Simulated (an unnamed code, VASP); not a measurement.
## One calculation of ScC2, two programs

INCAR

```
SYSTEM = ScC2
PREC = Accurate ; ENCUT = 520
EDIFF = 1E-6 ; ISMEAR = 0
SIGMA = 0.1 ; LREAL = .False.
LASPH = .True. ; NELM = 100
ALGO = Normal ; ISIF = 2
LWAVE = .False. ; LCHARG = .False.
GGA = PE ; NBANDS = 28
```

KPOINTS

```
Automatic mesh
0
Gamma
  6 6 2
  0 0 0
```

POSCAR

```
ScC2
1.0
    2.6783099292      0.0000000000      0.0000000000
   -1.3391549646      2.3194844379      0.0000000000
    0.0000000000      0.0000000000     10.4175273315
Sc C
2 4
Direct
    0.3333333333      0.6666666667      0.2500000000
    0.6666666667      0.3333333333      0.7500000000
    0.3333333333      0.6666666667      0.6275000000
    0.6666666667      0.3333333333      0.1275000000
    0.3333333333      0.6666666667      0.8725000000
    0.6666666667      0.3333333333      0.3725000000
```

Input for the unnamed code:

```yaml
crystal:
  lattice:
    - [2.6783099292, 0.0, 0.0]
    - [-1.3391549646, 2.3194844379, 0.0]
    - [0.0, 0.0, 10.4175273315]
  atoms:
    - { symbol: Sc, position: [0.3333333333, 0.6666666667, 0.25] }
    - { symbol: Sc, position: [0.6666666667, 0.3333333333, 0.75] }
    - { symbol: C, position: [0.3333333333, 0.6666666667, 0.6275] }
    - { symbol: C, position: [0.6666666667, 0.3333333333, 0.1275] }
    - { symbol: C, position: [0.3333333333, 0.6666666667, 0.8725] }
    - { symbol: C, position: [0.6666666667, 0.3333333333, 0.3725] }
basis:
  ecutwfc: 420
kpoints:
  mp_grid: { grid: [6, 6, 2] }
hamiltonian:
  xc: pbe
scf:
  occupations: { method: gaussian, width: 0.1 }
  lower_state_search: "off"
output:
  forces: true
  stress: true
  eigenvalues: true
```

Alike in both runs: task single point; functional PBE; k mesh 6 × 6 × 2; occupations gaussian, width 0.1 eV; no spin polarisation.

|  | VASP | unnamed code |
| --- | --- | --- |
| version | VASP 6.6.1 | unnamed code |
| potentials or method | VASP PAW PBE potentials, release 64 (Sc_sv, C) | scalar-relativistic, plane waves, PAW |
| plane-wave cutoff (eV) | 520 | 420 |
| valence electrons in the cell | 38 | 38 |

The unnamed code gave:

```
gap on the k mesh at the Fermi level (eV) : none
rms of the force components (eV/Å)        : 2.235
```

Question: Estimate VASP's values.

Answer: gap on the k mesh at the Fermi level (eV): none; rms of the force components (eV/Å): 2.287.

Atom by atom the forces differ by 0.052 eV/Å (rms over components). A gap of «none» marks a metal or a gap that the smearing closes. The functional is the same, so the differences come from potentials, cutoffs and numerics.

The k mesh is coarse, so the values compare programs but aren't converged.

Time and hardware:

- unnamed code: 1.3 s of wall time on 1 thread of an Arm Neoverse V2, started by `dft run input.yaml --threads 1 --pin off --max-ram 2560MiB --backend cpu --events-out ev --progress --plain --runs-dir out`.

Each time is that of a single run on a host shared with other jobs, which can slow it. A run may also have computed things that aren't shown. The unnamed code was a development build.
